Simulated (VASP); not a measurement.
# SiH2F4 in VASP: single point with PBE+D3(BJ)

Aim: the single point of SiH2F4 with PBE+D3(BJ).

Everything below comes from runs of VASP 6.6.1. Logs are shortened: lines on timing, memory, paths and dates and some standing lists are left out, and cuts for length are marked.

## (1) The cell of the first run

The cell holds a disordered packing, 21 atoms: a = 6.851 Å, b = 6.851 Å, c = 6.851 Å, α = 90.00°, β = 90.00°, γ = 90.00°.

## (2) Single point, PBE+D3(BJ)

Input file INCAR:

```
SYSTEM = SiH2F4
ALGO     = Normal         ! electronic algorithm
EDIFF    = 1E-6           ! SCF threshold, eV
ENCUT    = 520            ! plane-wave cutoff, eV
GGA      = PE             ! functional
GGA_COMPAT= .False.      
ISIF     = 2              ! what is computed and relaxed
ISMEAR   = -1             ! smearing method
IVDW     = 12             ! dispersion correction
LASPH    = .True.         ! aspherical terms in the spheres
LCHARG   = .False.        ! write CHGCAR
LREAL    = .False.        ! projectors in reciprocal space
LWAVE    = .False.        ! write WAVECAR
NBANDS   = 67             ! bands
NELM     = 120            ! most SCF steps
PREC     = Accurate       ! precision mode
SIGMA    = 0.05           ! smearing width, eV
```

Input file KPOINTS:

```
k-points
0
Gamma
  1 1 1
  0 0 0
```

Input file POSCAR:

```
SiH2F4
1.0
    6.8512850000      0.0000000000      0.0000000000
    0.0000000000      6.8512850000      0.0000000000
    0.0000000000      0.0000000000      6.8512850000
H Si F
6 3 12
Direct
    0.8993057507     -0.0156466999     -0.0837799041
    0.9852312376     -0.0297900321     -0.1461623622
    0.8282387902      0.6240143272      0.5556621860
    0.7718843983      0.5556038028      0.6381430637
    0.5802998999      0.2280448120      0.1585396024
    0.4825226217      0.2849100570      0.1602619071
    0.3083655110      0.4512000304      0.6983507473
    0.6861924442      0.7118372685      0.1764048642
    0.1829729751     -0.0135303085      0.3755645839
    0.3208741134      0.5709293950      0.9069101636
    0.1382514375      0.3017682084      0.7370588145
    0.2438082783      0.6154465914      0.5560708685
    0.5101670708      0.3593486477      0.6510019653
    0.5297546373      0.6012448760      0.3038845998
    0.7444005030      0.9132009543      0.2705040003
    0.8597365312      0.5751329860      0.1638086870
    0.5996101461      0.7654038622     -0.0252361418
    0.1837757443     -0.1676619787      0.1957297062
    0.0209741676     -0.0733439056      0.5352280631
    0.3746158567     -0.0020871997      0.4973519566
    0.1614149754      0.2052315733      0.2868804903
```

Potentials or basis: VASP PAW PBE potentials, release 64 (H, Si, F).

Command:

```sh
$ cat potpaw_PBE.64/H/POTCAR potpaw_PBE.64/Si/POTCAR potpaw_PBE.64/F/POTCAR > POTCAR
$ mpirun -np 1 vasp_gam > vasp.out
```

OUTCAR:

```text
SYSTEM = SiH2F4
   EDIFF = 1E-6
   ENCUT = 520
   GGA = PE
   ISIF = 2
   ISMEAR = -1
   IVDW = 12
   LASPH = .True.
   LREAL = .False.
   NELM = 120
   PREC = Accurate
 IVDW          = 12

 ion  position               nearest neighbor table
   1  0.899  0.984  0.916-   2 0.73
   2  0.985  0.970  0.854-   1 0.73
   3  0.828  0.624  0.556-   4 0.83
   4  0.772  0.556  0.638-   3 0.83
   5  0.580  0.228  0.159-   6 0.78
   6  0.483  0.285  0.160-   5 0.78
   7  0.308  0.451  0.698-  12 1.55  13 1.55  11 1.57  10 1.65
   8  0.686  0.712  0.176-  16 1.52  17 1.55  15 1.57  14 1.58
   9  0.183  0.986  0.376-  20 1.56  19 1.61  18 1.62  21 1.62
  10  0.321  0.571  0.907-   7 1.65
  11  0.138  0.302  0.737-   7 1.57
  12  0.244  0.615  0.556-   7 1.55
  13  0.510  0.359  0.651-   7 1.55
  14  0.530  0.601  0.304-   8 1.58
  15  0.744  0.913  0.271-   8 1.57
  16  0.860  0.575  0.164-   8 1.52
  17  0.600  0.765  0.975-   8 1.55
  18  0.184  0.832  0.196-   9 1.62
  19  0.021  0.927  0.535-   9 1.61
  20  0.375  0.998  0.497-   9 1.56
  21  0.161  0.205  0.287-   9 1.62

  LATTYP: Found a simple cubic cell.
 ALAT       =     6.8512850000

  Lattice vectors:

 A1 = (   6.8512850000,   0.0000000000,   0.0000000000)
 A2 = (   0.0000000000,   6.8512850000,   0.0000000000)
 A3 = (   0.0000000000,   0.0000000000,   6.8512850000)

Analysis of symmetry for initial positions (statically):
=====================================================================
 Subroutine PRICEL returns:
 Original cell was already a primitive cell.

 Routine SETGRP: Setting up the symmetry group for a
 simple cubic supercell.

 Subroutine GETGRP returns: Found  1 space group operations
 (whereof  1 operations were pure point group operations)
 out of a pool of 48 trial point group operations.

The static configuration has the point symmetry C_1 .

Analysis of symmetry for dynamics (positions and initial velocities):
=====================================================================
 Subroutine PRICEL returns:
 Original cell was already a primitive cell.

 Routine SETGRP: Setting up the symmetry group for a
 simple cubic supercell.

 Subroutine GETGRP returns: Found  1 space group operations
 (whereof  1 operations were pure point group operations)
 out of a pool of 48 trial point group operations.

The dynamic configuration has the point symmetry C_1 .

 Subroutine INISYM returns: Found  1 space group operations
 (whereof  1 operations are pure point group operations),
 and found     1 'primitive' translations

----------------------------------------------------------------------------------------

                                     Primitive cell

  volume of cell :     321.6000

  direct lattice vectors                    reciprocal lattice vectors
     6.851285000  0.000000000  0.000000000     0.145958021  0.000000000  0.000000000
     0.000000000  6.851285000  0.000000000     0.000000000  0.145958021  0.000000000
     0.000000000  0.000000000  6.851285000     0.000000000  0.000000000  0.145958021

  length of vectors
     6.851285000  6.851285000  6.851285000     0.145958021  0.145958021  0.145958021

  position of ions in fractional coordinates (direct lattice)
     0.899305751  0.984353300  0.916220096
     0.985231238  0.970209968  0.853837638
     0.828238790  0.624014327  0.555662186
     0.771884398  0.555603803  0.638143064
     0.580299900  0.228044812  0.158539602
     0.482522622  0.284910057  0.160261907
[... 13 lines left out ...]
     0.374615857  0.997912800  0.497351957
     0.161414975  0.205231573  0.286880490

  ion indices of the primitive-cell ions
   primitive index   ion index
                 1           1
                 2           2
                 3           3
                 4           4
                 5           5
                 6           6
[... 13 lines left out ...]
                20          20
                21          21

----------------------------------------------------------------------------------------

 KPOINTS: k-points

Automatic generation of k-mesh.
 Grid dimensions read from file:
 generate k-points for:    1    1    1

 Generating k-lattice:

  Cartesian coordinates                     Fractional coordinates (reciprocal lattice)
     0.145958021  0.000000000  0.000000000     1.000000000  0.000000000  0.000000000
     0.000000000  0.145958021  0.000000000     0.000000000  1.000000000  0.000000000
     0.000000000  0.000000000  0.145958021     0.000000000  0.000000000  1.000000000

  Length of vectors
     0.145958021  0.145958021  0.145958021

  Shift w.r.t. Gamma in fractional coordinates (k-lattice)
     0.000000000  0.000000000  0.000000000

 Subroutine IBZKPT returns following result:
 ===========================================

 Found      1 irreducible k-points:

 Following reciprocal coordinates:
            Coordinates               Weight
  0.000000  0.000000  0.000000      1.000000
   k-points           NKPTS =      1   k-points in BZ     NKDIM =      1   number of bands    NBANDS=     67
   number of dos      NEDOS =    301   number of ions     NIONS =     21
   total plane-waves  NPLWV = 157464
   dimension x,y,z NGX =    54 NGY =   54 NGZ =   54
   dimension x,y,z NGXF=   108 NGYF=  108 NGZF=  108
   ions per type =               6   3  12
   NGX,Y,Z   is equivalent  to a cutoff of  13.10, 13.10, 13.10 a.u.
   NGXF,Y,Z  is equivalent  to a cutoff of  26.21, 26.21, 26.21 a.u.
 SYSTEM =  SiH2F4
   PREC   = accura    normal or accurate (medium, high low for compatibility)
   ISTART =      0    job   : 0-new  1-cont  2-samecut
   ICHARG =      2    charge: 1-file 2-atom 10-const
   ISPIN  =      1    spin polarized calculation?
   LNONCOLLINEAR =      F non collinear calculations
   LSORBIT =      F    spin-orbit coupling
   LASPH  =      T    aspherical Exc in radial PAW
   ENCUT  =  520.0 eV  38.22 Ry    6.18 a.u.  12.74 12.74 12.74*2*pi/ulx,y,z
   NELM   =    120;   NELMIN=  2; NELMDL= -5     # of ELM steps
   EDIFF  = 0.1E-05   stopping-criterion for ELM
   LREAL  =      F    real-space projection
   EDIFFG = 0.1E-04   stopping-criterion for IOM
   NSW    =      0    number of steps for IOM
   IBRION =     -1    ionic relax: 0-MD 1-quasi-New 2-CG
   NFREE  =      0    steps in history (QN), initial steepest desc. (CG)
   ISIF   =      2    stress and relaxation
   ISYM   =      2    0-nonsym 1-usesym 2-fastsym
   POTIM  = 0.5000    time-step for ionic-motion
   TEBEG  =    0.0;   TEEND  =   0.0 temperature during run
   PSTRESS=    0.0 pullay stress
   NELECT =     102.0000    total number of electrons
   NUPDOWN=      -1.0000    fix difference up-down
   EMIN   =  10.00;   EMAX   =-10.00  energy-range for DOS
   EFERMI =   0.00;   METHOD = LEGACY
   ISMEAR =    -1;   SIGMA  =   0.05  broadening in eV -4-tet -1-fermi 0-gaus
   EFERMI_NEDOS =   21; number of points for ismear=-14 and -15
   IALGO  =     38    algorithm
   IMIX   =      4    mixing-type and parameters
     AMIX     =   0.40;   BMIX     =  1.00
     AMIX_MAG =   1.60;   BMIX_MAG =  1.00
  volume/ion in A,a.u.               =      15.31       103.35
  Fermi-wavevector in a.u.,A,eV,Ry     =   1.116442  2.109770 16.958885  1.246443
  Thomas-Fermi vector in A             =   2.253056
   LORBIT       =      0    0 simple, 1 ext, 2 COOP (PROOUT), +10 PAW based schemes
   GGA     = PE    functional components
   LHFCALC =     F    Hartree Fock is set to
   AEXX    =    0.0000 exact exchange contribution
   IVDW    =    12    specifies the selected vdW correction
   LEPSILON=     F    determine dielectric tensor
   LRPA    =     F    only Hartree local field effects (RPA)
 non-spin polarized calculation
  energy-cutoff  :      520.00
  volume of cell :      321.60
 maximum number of plane-waves:      4355
 NGX is ok and might be reduce to    50
   NGX = 25   NGY = 25   NGZ = 25

 number of electron     102.0000015 magnetization

 Free energy of the ion-electron system (eV)
  ---------------------------------------------------
  ext. energy  EPLUGINS =         0.00000000
  ---------------------------------------------------
  free energy    TOTEN  =      -103.61171532 eV

  energy without entropy =     -103.61171532  energy(sigma->0) =     -103.61171532

 E-fermi :  -3.7661     XC(G=0):  -7.0057

 val. band max:       -5.0501203165   @ k =   0.0000   0.0000   0.0000
 cond. band min:       2.6503132298   @ k =   0.0000   0.0000   0.0000
 fundamental gap:      7.7004335463
 Fermi energy:        -3.7660613663

 k-point     1 :       0.0000    0.0000    0.0000
  band No.  band energies     occupation
      1     -27.2816      2.00000
      2     -27.2067      2.00000
      3     -26.8821      2.00000
      4     -26.5789      2.00000
      5     -26.3959      2.00000
      6     -26.3419      2.00000
[... 55 lines left out ...]
     62       6.6863      0.00000
     63       6.8960      0.00000
 [bands above 63 left out]

------------------------ aborting loop because EDIFF is reached ----------------------------------------

 Edisp (eV)   -1.00283

 E8    (eV) :    -0.2809

  FORCE on cell =-STRESS in cart. coord.  units (eV):
  Direction    XX          YY          ZZ          XY          YZ          ZX
  --------------------------------------------------------------------------------------
  -------------------------------------------------------------------------------------
  Total       7.83403     1.06147    -0.39479    -1.76808    -0.77418     2.61785
  in kB      39.02832     5.28815    -1.96682    -8.80839    -3.85689    13.04184
  external pressure =       14.12 kB  Pullay stress =        0.00 kB

 VOLUME and BASIS-vectors are now :
 -----------------------------------------------------------------------------
  energy-cutoff  :      520.00
  volume of cell :      321.60
      direct lattice vectors                 reciprocal lattice vectors
     6.851285000  0.000000000  0.000000000     0.145958021  0.000000000  0.000000000
     0.000000000  6.851285000  0.000000000     0.000000000  0.145958021  0.000000000
     0.000000000  0.000000000  6.851285000     0.000000000  0.000000000  0.145958021

 POSITION                                       TOTAL-FORCE (eV/Angst)
 -----------------------------------------------------------------------------------
      6.16140      6.74408      6.27728        -0.428156      0.138225      0.341303
      6.75010      6.64718      5.84989         0.404414     -0.084782     -0.206407
      5.67450      4.27530      3.80700        -0.726594     -1.005211      1.381714
      5.28840      3.80660      4.37210         0.928206      1.037846     -1.252410
      3.97580      1.56240      1.08620        -0.585194      0.296525     -0.038322
      3.30590      1.95200      1.09800         0.652638     -0.404032     -0.069289
[... 13 lines left out ...]
      2.56660      6.83699      3.40750         1.144806     -0.205389      0.208213
      1.10590      1.40610      1.96550        -0.375132     -1.103988      0.408705
 -----------------------------------------------------------------------------------
    total drift:                                0.000057      0.002569      0.001979

  FREE ENERGIE OF THE ION-ELECTRON SYSTEM (eV)
  ---------------------------------------------------
  free  energy   TOTEN  =      -104.6145457623 eV

  energy  without entropy=     -104.6145457623  energy(sigma->0) =     -104.61454576
```

Run time: 50 s. Hardware: 1 thread of Intel Xeon 8481C, shared host; peak memory 0.4 GiB.

What came out:

```
Free energy                : -104.6145 eV
Pressure                   : 1.4 GPa
Largest force              : 3.853 eV/Å
Dispersion energy per atom : -0.048 eV
```

Forces in eV/Å, atoms in the order of the input:
```
H   -0.428  0.138  0.341
H    0.404 -0.085 -0.206
H   -0.727 -1.005  1.382
H    0.928  1.038 -1.252
H   -0.585  0.297 -0.038
H    0.653 -0.404 -0.069
Si  -0.656  1.643  3.422
Si  -1.687  0.916  0.795
Si  -1.304 -0.023 -0.744
F   -0.149 -1.349 -1.453
F   -0.027 -0.541 -0.484
F   -0.284  0.193 -1.094
F    0.491 -0.559 -0.290
F   -0.280  0.222  0.131
F    0.096  0.404  0.360
F    2.323 -1.624 -0.390
F   -0.041  0.412 -1.177
F    0.113  1.118  1.196
F    0.389  0.518 -1.046
F    1.145 -0.205  0.208
F   -0.375 -1.104  0.409
```

Stress tensor (GPa, compression positive):
```
 3.90 -0.88  1.30
-0.88  0.53 -0.39
 1.30 -0.39 -0.20
```

Caveat: the k points lie up to 0.92 Å⁻¹ apart, too coarse for converged energies, forces and pressures; the atoms stand as in a frame of molecular dynamics.
